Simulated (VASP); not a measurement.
# Zr3O (P6_322) in VASP: further runs

Zr3O is run at these levels: r2SCAN; tasks: relaxation of the atoms.

All numbers are computed with VASP 6.6.1; they aren't measurements. Logs are shortened: lines on timing, memory, paths and dates and some standing lists are left out, and cuts for length are marked.

**1. The cell of the first run**

Symmetry: P6_322, No. 182, hexagonal system. The conventional cell has a = 5.652 Å, b = 5.652 Å, c = 5.200 Å, α = 90.00°, β = 90.00°, γ = 120.00°. Within 3.0 Å of Zr (site symmetry 2) lie 2 O at 2.27 Å. O (site symmetry 32) has 6 Zr at 2.27 Å within 3.0 Å.

**2. Relaxation of the atoms, r2SCAN**

Input file POSCAR:

```
Zr3O
1.0
    5.6517170200      0.0000000000      0.0000000000
   -2.8258585100      4.8945305100      0.0000000000
    0.0000000000      0.0000000000      5.2001397400
Zr O
6 2
Direct
    0.3404985600      0.0000000000      0.0000000000
    0.3404985600      0.3404985600      0.5000000000
    0.0000000000      0.3404985600      0.0000000000
    0.6595014400      0.0000000000      0.5000000000
    0.6595014400      0.6595014400      0.0000000000
    0.0000000000      0.6595014400      0.5000000000
    0.3333333300      0.6666666700      0.2500000000
    0.6666666700      0.3333333300      0.7500000000
```

Input file INCAR.step1:

```
SYSTEM = Zr3O
ALGO = Normal
EDIFF = 1E-4
ENCUT = 520
GGA = PE
ISMEAR = -1
KPAR = 4
LASPH = .True.
LCHARG = .False.
LREAL = .False.
LWAVE = .True.
NELM = 60
PREC = Accurate
SIGMA = 0.1
```

Input file INCAR.step2:

```
SYSTEM = Zr3O
ALGO = Normal
EDIFF = 1E-6
EDIFFG = -0.01
ENCUT = 520
IBRION = 2
ISIF = 2
ISMEAR = -1
ISTART = 1
KPAR = 4
LASPH = .True.
LCHARG = .False.
LMIXTAU = .True.
LREAL = .False.
LWAVE = .False.
METAGGA = R2SCAN
NELM = 60
NSW = 50
PREC = Accurate
SIGMA = 0.1
```

Input file KPOINTS:

```
k-points
0
Gamma
  7 7 7
  0 0 0
```

Potentials or basis: VASP PAW PBE potentials, release 64 (Zr_sv, O).

Run with:

```console
cat potpaw_PBE.64/Zr_sv/POTCAR potpaw_PBE.64/O/POTCAR > POTCAR
cp INCAR.step1 INCAR
mpirun -np 4 vasp_std > vasp.out
cp INCAR.step2 INCAR
mpirun -np 4 vasp_std > vasp.out
```

OUTCAR:

```text
SYSTEM = Zr3O
   EDIFF = 1E-6
   EDIFFG = -0.01
   ENCUT = 520
   IBRION = 2
   ISIF = 2
   ISMEAR = -1
   ISTART = 1
   LASPH = .True.
   LREAL = .False.
   METAGGA = R2SCAN
   NELM = 60
   NSW = 50
   PREC = Accurate

 ion  position               nearest neighbor table
   1  0.340  0.000  0.000-   7 2.27   8 2.27   4 3.16   4 3.16   5 3.23   3 3.23   3 3.23   5 3.23
                             2 3.23   2 3.23   6 3.23   6 3.23   3 3.33   5 3.33
   2  0.340  0.340  0.500-   7 2.27   8 2.27   5 3.16   5 3.16   4 3.23   4 3.23   6 3.23   6 3.23
                             1 3.23   1 3.23   3 3.23   3 3.23   6 3.33   4 3.33
   3  0.000  0.340  0.000-   8 2.27   7 2.27   6 3.16   6 3.16   1 3.23   1 3.23   5 3.23   5 3.23
                             4 3.23   4 3.23   2 3.23   2 3.23   5 3.33   1 3.33
   4  0.660  0.000  0.500-   8 2.27   7 2.27   1 3.16   1 3.16   6 3.23   2 3.23   6 3.23   2 3.23
                             3 3.23   5 3.23   5 3.23   3 3.23   6 3.33   2 3.33
   5  0.660  0.660  0.000-   8 2.27   7 2.27   2 3.16   2 3.16   1 3.23   1 3.23   3 3.23   3 3.23
                             4 3.23   4 3.23   6 3.23   6 3.23   3 3.33   1 3.33
   6  0.000  0.660  0.500-   7 2.27   8 2.27   3 3.16   3 3.16   4 3.23   4 3.23   2 3.23   2 3.23
                             1 3.23   1 3.23   5 3.23   5 3.23   2 3.33   4 3.33
   7  0.333  0.667  0.250-   1 2.27   6 2.27   4 2.27   3 2.27   2 2.27   5 2.27
   8  0.667  0.333  0.750-   4 2.27   3 2.27   1 2.27   6 2.27   5 2.27   2 2.27

  LATTYP: Found a hexagonal cell.
 ALAT       =     5.6517170200
 C/A-ratio  =     0.9200990994

  Lattice vectors:

 A1 = (   5.6517170200,   0.0000000000,   0.0000000000)
 A2 = (  -2.8258585100,   4.8945305100,   0.0000000000)
 A3 = (   0.0000000000,   0.0000000000,   5.2001397400)

Analysis of symmetry for initial positions (statically):
=====================================================================
 Subroutine PRICEL returns:
 Original cell was already a primitive cell.

 Routine SETGRP: Setting up the symmetry group for a
 hexagonal supercell.

 Subroutine GETGRP returns: Found 12 space group operations
 (whereof  6 operations were pure point group operations)
 out of a pool of 24 trial point group operations.

The static configuration has the point symmetry D_3 .
 The point group associated with its full space group is D_6 .

Analysis of symmetry for dynamics (positions and initial velocities):
=====================================================================
 Subroutine PRICEL returns:
 Original cell was already a primitive cell.

 Routine SETGRP: Setting up the symmetry group for a
 hexagonal supercell.

 Subroutine GETGRP returns: Found 12 space group operations
 (whereof  6 operations were pure point group operations)
 out of a pool of 24 trial point group operations.

The dynamic configuration has the point symmetry D_3 .
 The point group associated with its full space group is D_6 .

 Subroutine INISYM returns: Found 12 space group operations
 (whereof  6 operations are pure point group operations),
 and found     1 'primitive' translations

----------------------------------------------------------------------------------------

                                     Primitive cell

  volume of cell :     143.8489

  direct lattice vectors                    reciprocal lattice vectors
     5.651717020  0.000000000  0.000000000     0.176937380  0.102154844  0.000000000
    -2.825858510  4.894530510  0.000000000     0.000000000  0.204309688  0.000000000
     0.000000000  0.000000000  5.200139740     0.000000000  0.000000000  0.192302525

  length of vectors
     5.651717020  5.651717016  5.200139740     0.204309688  0.204309688  0.192302525

  position of ions in fractional coordinates (direct lattice)
     0.340498560  0.000000000  0.000000000
     0.340498560  0.340498560  0.500000000
     0.000000000  0.340498560  0.000000000
     0.659501440  0.000000000  0.500000000
     0.659501440  0.659501440  0.000000000
     0.000000000  0.659501440  0.500000000
     0.333333330  0.666666670  0.250000000
     0.666666670  0.333333330  0.750000000

  ion indices of the primitive-cell ions
   primitive index   ion index
                 1           1
                 2           2
                 3           3
                 4           4
                 5           5
                 6           6
                 7           7
                 8           8

----------------------------------------------------------------------------------------

 KPOINTS: k-points

Automatic generation of k-mesh.
 Grid dimensions read from file:
 generate k-points for:    7    7    7

 Generating k-lattice:

  Cartesian coordinates                     Fractional coordinates (reciprocal lattice)
     0.025276769  0.014593549  0.000000000     0.142857143  0.000000000  0.000000000
     0.000000000  0.029187098  0.000000000     0.000000000  0.142857143  0.000000000
     0.000000000  0.000000000  0.027471789     0.000000000  0.000000000  0.142857143

  Length of vectors
     0.029187098  0.029187098  0.027471789

  Shift w.r.t. Gamma in fractional coordinates (k-lattice)
     0.000000000  0.000000000  0.000000000

 Subroutine IBZKPT returns following result:
 ===========================================

 Found     32 irreducible k-points:

 Following reciprocal coordinates:
            Coordinates               Weight
  0.000000  0.000000  0.000000      1.000000
  0.142857  0.000000  0.000000      6.000000
  0.285714 -0.000000  0.000000      6.000000
  0.428571 -0.000000  0.000000      6.000000
  0.142857  0.142857  0.000000      6.000000
  0.285714  0.142857  0.000000     12.000000
[... 16 lines left out ...]
  0.428571  0.142857  0.285714     12.000000
  0.285714  0.285714  0.285714     12.000000
 [... further k-points ...]
   k-points           NKPTS =     32   k-points in BZ     NKDIM =     32   number of bands    NBANDS=     50
   number of dos      NEDOS =    301   number of ions     NIONS =      8
   total plane-waves  NPLWV =  70560
   dimension x,y,z NGX =    42 NGY =   42 NGZ =   40
   dimension x,y,z NGXF=    84 NGYF=   84 NGZF=   80
   ions per type =               6   2
   NGX,Y,Z   is equivalent  to a cutoff of  12.35, 12.35, 12.79 a.u.
   NGXF,Y,Z  is equivalent  to a cutoff of  24.71, 24.71, 25.58 a.u.
 SYSTEM =  Zr3O
   PREC   = accura    normal or accurate (medium, high low for compatibility)
   ISTART =      1    job   : 0-new  1-cont  2-samecut
   ICHARG =      0    charge: 1-file 2-atom 10-const
   ISPIN  =      1    spin polarized calculation?
   LNONCOLLINEAR =      F non collinear calculations
   LSORBIT =      F    spin-orbit coupling
   LASPH  =      T    aspherical Exc in radial PAW
   ENCUT  =  520.0 eV  38.22 Ry    6.18 a.u.  10.51 10.51  9.67*2*pi/ulx,y,z
   NELM   =     60;   NELMIN=  2; NELMDL=  0     # of ELM steps
   EDIFF  = 0.1E-05   stopping-criterion for ELM
   LREAL  =      F    real-space projection
   EDIFFG = -.1E-01   stopping-criterion for IOM
   NSW    =     50    number of steps for IOM
   IBRION =      2    ionic relax: 0-MD 1-quasi-New 2-CG
   NFREE  =      1    steps in history (QN), initial steepest desc. (CG)
   ISIF   =      2    stress and relaxation
   ISYM   =      2    0-nonsym 1-usesym 2-fastsym
   POTIM  = 0.5000    time-step for ionic-motion
   TEBEG  =    0.0;   TEEND  =   0.0 temperature during run
   PSTRESS=    0.0 pullay stress
   NELECT =      84.0000    total number of electrons
   NUPDOWN=      -1.0000    fix difference up-down
   EMIN   =  10.00;   EMAX   =-10.00  energy-range for DOS
   EFERMI =   0.00;   METHOD = LEGACY
   ISMEAR =    -1;   SIGMA  =   0.10  broadening in eV -4-tet -1-fermi 0-gaus
   EFERMI_NEDOS =   21; number of points for ismear=-14 and -15
   IALGO  =     38    algorithm
   IMIX   =      4    mixing-type and parameters
     AMIX     =   0.40;   BMIX     =  1.00
     AMIX_MAG =   1.60;   BMIX_MAG =  1.00
  volume/ion in A,a.u.               =      17.98       121.34
  Fermi-wavevector in a.u.,A,eV,Ry     =   1.368356  2.585818 25.475524  1.872398
  Thomas-Fermi vector in A             =   2.494327
   LORBIT       =      0    0 simple, 1 ext, 2 COOP (PROOUT), +10 PAW based schemes
   METAGGA = R2SCAN    functional components
   LHFCALC =     F    Hartree Fock is set to
   AEXX    =    0.0000 exact exchange contribution
   IVDW    =     0    specifies the selected vdW correction
   LEPSILON=     F    determine dielectric tensor
   LRPA    =     F    only Hartree local field effects (RPA)
 conjugate gradient relaxation of ions
 non-spin polarized calculation
  energy-cutoff  :      520.00
  volume of cell :      143.85
 maximum number of plane-waves:      3913
 NGX is ok and might be reduce to    42

 number of electron      84.0000009 magnetization

 Free energy of the ion-electron system (eV)
  ---------------------------------------------------
  ext. energy  EPLUGINS =         0.00000000
  ---------------------------------------------------
  free energy    TOTEN  =      -160.81350383 eV

  energy without entropy =     -160.64547853  energy(sigma->0) =     -160.72949118

 E-fermi :   9.5993     XC(G=0): -12.3147

 val. band max:        9.5977698925   @ k =   0.1429   0.1429   0.2857
 cond. band min:       9.6149594500   @ k =   0.0000   0.0000   0.0000
 fundamental gap:      0.0171895575
 Fermi energy:         9.5993322969

 k-point     1 :       0.0000    0.0000    0.0000
  band No.  band energies     occupation
      1     -41.0798      2.00000
      2     -40.9240      2.00000
      3     -40.9127      2.00000
      4     -40.9127      2.00000
      5     -40.8976      2.00000
      6     -40.8976      2.00000
[... 42 lines left out ...]
     49      11.6682      0.00000
     50      11.6682      0.00000

 k-point     2 :       0.1429    0.0000    0.0000
  band No.  band energies     occupation
      1     -41.0720      2.00000
      2     -40.9246      2.00000
      3     -40.9217      2.00000
      4     -40.9200      2.00000
      5     -40.8936      2.00000
      6     -40.8925      2.00000
[... 1158 lines left out ...]
 k-point    24 :       0.2857    0.2857    0.2857
  band No.  band energies     occupation
      1     -40.9849      2.00000
      2     -40.9620      2.00000
      3     -40.9495      2.00000
      4     -40.9185      2.00000
      5     -40.9089      2.00000
      6     -40.9023      2.00000
[... 42 lines left out ...]
     49      11.8819      0.00000
     50      12.5198      0.00000

 [... further k-points ...]
[... 5 lines left out ...]
  --------------------------------------------------------------------------------------
  -------------------------------------------------------------------------------------
  Total        0.0570287      0.0570287      0.0826735      0.0000000      0.0000000      0.0000000
  in kB        0.6351816      0.6351816      0.9208111      0.0000000      0.0000000      0.0000000
  external PRESSURE =       0.7303914 kB  Pullay stress =       0.0000000 kB

 VOLUME and BASIS-vectors are now :
 -----------------------------------------------------------------------------
  energy-cutoff  :      520.00
  volume of cell :      143.85
      direct lattice vectors                 reciprocal lattice vectors
     5.651717020  0.000000000  0.000000000     0.176937380  0.102154844  0.000000000
    -2.825858510  4.894530510  0.000000000     0.000000000  0.204309688  0.000000000
     0.000000000  0.000000000  5.200139740     0.000000000  0.000000000  0.192302525

 POSITION                                       TOTAL-FORCE (eV/Angst)
 -----------------------------------------------------------------------------------
      1.92440      0.00000      0.00000        -0.009939      0.000000     -0.000000
      0.96220      1.66658      2.60007        -0.004970     -0.008608     -0.000000
     -0.96220      1.66658      0.00000         0.004970     -0.008608     -0.000000
      3.72732      0.00000      2.60007         0.009939     -0.000000     -0.000000
      1.86366      3.22795      0.00000         0.004970      0.008608      0.000000
     -1.86366      3.22795      2.60007        -0.004970      0.008608      0.000000
     -0.00000      3.26302      1.30003         0.000000      0.000000      0.000000
      2.82586      1.63151      3.90010         0.000000     -0.000000     -0.000000
 -----------------------------------------------------------------------------------
    total drift:                               -0.000118      0.000022     -0.000004

  FREE ENERGIE OF THE ION-ELECTRON SYSTEM (eV)
  ---------------------------------------------------
  free  energy   TOTEN  =      -160.8135038304 eV

  energy  without entropy=     -160.6454785251  energy(sigma->0) =     -160.72949118

 reached required accuracy - stopping structural energy minimisation
```

It took 1.8 min on 4 MPI ranks of Intel Xeon 6975P-C (Granite Rapids), shared host; peak memory 0.37 GiB.

What came out:

```
Free energy                  : -160.8135 eV
Pressure after relaxing      : 0.1 GPa
Largest force after relaxing : 0.010 eV/Å
Band gap on the k mesh       : zero (bands 42 and 43 overlap by 0.79 eV)
```

Forces on the atoms (eV/Å):
```
Zr  -0.010  0.000  0.000
Zr  -0.005 -0.009  0.000
Zr   0.005 -0.009  0.000
Zr   0.010  0.000  0.000
Zr   0.005  0.009  0.000
Zr  -0.005  0.009  0.000
O    0.000  0.000  0.000
O    0.000  0.000  0.000
```

Final structure:
```xyz
8
Lattice="5.6517 0.0000 0.0000 -2.8259 4.8945 0.0000 0.0000 0.0000 5.2001" Properties=species:S:1:pos:R:3 pbc="T T T"
Zr    1.9244    0.0000    0.0000
Zr    0.9622    1.6666    2.6001
Zr   -0.9622    1.6666    0.0000
Zr    3.7273    0.0000    2.6001
Zr    1.8637    3.2280    0.0000
Zr   -1.8637    3.2280    2.6001
O     0.0000    3.2630    1.3000
O     2.8259    1.6315    3.9001
```

Levels at points of the mesh, in eV from the Fermi level:
```
           k point  band 38  band 39  band 40  band 41  band 42  band 43  band 44  band 45  band 46  band 47
(0.00, 0.00, 0.00)    -1.51    -1.13    -1.13     0.02     0.70     0.70     0.88     0.89     0.89     1.44
```

Caveat: the relaxation stopped at its first step, so nothing moved; the PAW data sets were made with another functional, which shifts forces and pressure a little.

**3. Relaxation of the atoms, r2SCAN**

This run uses another cell than the first one, of 18.34 Å³/atom.

POSCAR, as its differences from that of step 2:

```diff
@@ -2,5 +2,5 @@
 1.0
-    5.6517170200      0.0000000000      0.0000000000
-   -2.8258585100      4.8945305100      0.0000000000
-    0.0000000000      0.0000000000      5.2001397400
+    5.6891467000      0.0000000000      0.0000000000
+   -2.8445733500      4.9269455700      0.0000000000
+    0.0000000000      0.0000000000      5.2345787600
 Zr O
```

Input file INCAR.step1:

```
SYSTEM = Zr3O
PREC     = Accurate       ! precision mode
ENCUT    = 520            ! plane-wave cutoff, eV
ISMEAR   = -1             ! smearing method
SIGMA    = 0.1            ! smearing width, eV
LREAL    = .FALSE.        ! projectors in reciprocal space
LASPH    = .TRUE.         ! aspherical terms in the spheres
NELM     = 100            ! most SCF steps
GGA      = PE             ! functional
ALGO     = Normal         ! electronic algorithm
EDIFF    = 1E-4           ! SCF threshold, eV
LWAVE    = .TRUE.         ! write WAVECAR
LCHARG   = .FALSE.        ! write CHGCAR
KPAR     = 4
```

Input file INCAR.step2:

```
SYSTEM = Zr3O
PREC     = Accurate       ! precision mode
ENCUT    = 520            ! plane-wave cutoff, eV
EDIFF    = 1E-6           ! SCF threshold, eV
ISMEAR   = -1             ! smearing method
SIGMA    = 0.1            ! smearing width, eV
LREAL    = .FALSE.        ! projectors in reciprocal space
LASPH    = .TRUE.         ! aspherical terms in the spheres
NELM     = 100            ! most SCF steps
ALGO     = Normal         ! electronic algorithm
ISIF     = 2              ! what is computed and relaxed
LWAVE    = .FALSE.        ! write WAVECAR
LCHARG   = .FALSE.        ! write CHGCAR
METAGGA  = R2SCAN         ! meta-GGA
LMIXTAU  = .TRUE.       
IBRION   = 2              ! ionic algorithm
NSW      = 50             ! ionic steps
EDIFFG   = -0.01          ! ionic threshold
ISTART   = 1            
KPAR     = 4
```

Input file KPOINTS:

```
regular mesh
0
G
  7 7 7
  0 0 0
```

Potentials or basis: VASP PAW PBE potentials, release 64 (Zr_sv, O).

Run with:

```console
cat potpaw_PBE.64/Zr_sv/POTCAR potpaw_PBE.64/O/POTCAR > POTCAR
cp INCAR.step1 INCAR
mpirun -np 4 vasp_std > vasp.out
cp INCAR.step2 INCAR
mpirun -np 4 vasp_std > vasp.out
```

Run time: 3.3 min. Hardware: 4 MPI ranks of Intel Xeon 6975P-C (Granite Rapids), shared host; peak memory 0.38 GiB.

The run converged. Its results:

```
Free energy               : -160.7914 eV
Energy gained by relaxing : 0.1 meV/atom
Ionic steps               : 3
Pressure after relaxing   : -2.6 GPa
Band gap on the k mesh    : zero (bands 42 and 43 overlap by 0.78 eV)
```

Forces on the atoms (eV/Å):
```
Zr  -0.003  0.000  0.000
Zr  -0.001 -0.002  0.000
Zr   0.001 -0.002  0.000
Zr   0.003  0.000  0.000
Zr   0.001  0.002  0.000
Zr  -0.001  0.002  0.000
O    0.000  0.000  0.000
O    0.000  0.000  0.000
```

Step by step:
| step | energy change (eV) | largest force (eV/Å) | pressure (GPa) |
| --- | --- | --- | --- |
| 1 | 0.0000 | 0.0620 | -2.72 |
| 2 | -0.0007 | 0.0205 | -2.65 |
| 3 | -0.0008 | 0.0027 | -2.61 |

Final structure:
```
CELL_PARAMETERS angstrom
5.68915 0.00000 0.00000
-2.84457 4.92695 0.00000
0.00000 0.00000 5.23458
ATOMIC_POSITIONS crystal
Zr 0.34130 0.00000 0.00000
Zr 0.34130 0.34130 0.50000
Zr 0.00000 0.34130 0.00000
Zr 0.65870 0.00000 0.50000
Zr 0.65870 0.65870 0.00000
Zr 0.00000 0.65870 0.50000
O 0.33333 0.66667 0.25000
O 0.66667 0.33333 0.75000
```

Levels at points of the mesh, in eV from the Fermi level:
```
           k point  band 39  band 40  band 41  band 42  band 43  band 44  band 45  band 46
(0.00, 0.00, 0.00)    -1.13    -1.13    -0.02     0.69     0.69     0.87     0.87     0.87
```

Caveat: the PAW data sets were made with another functional, which shifts forces and pressure a little.
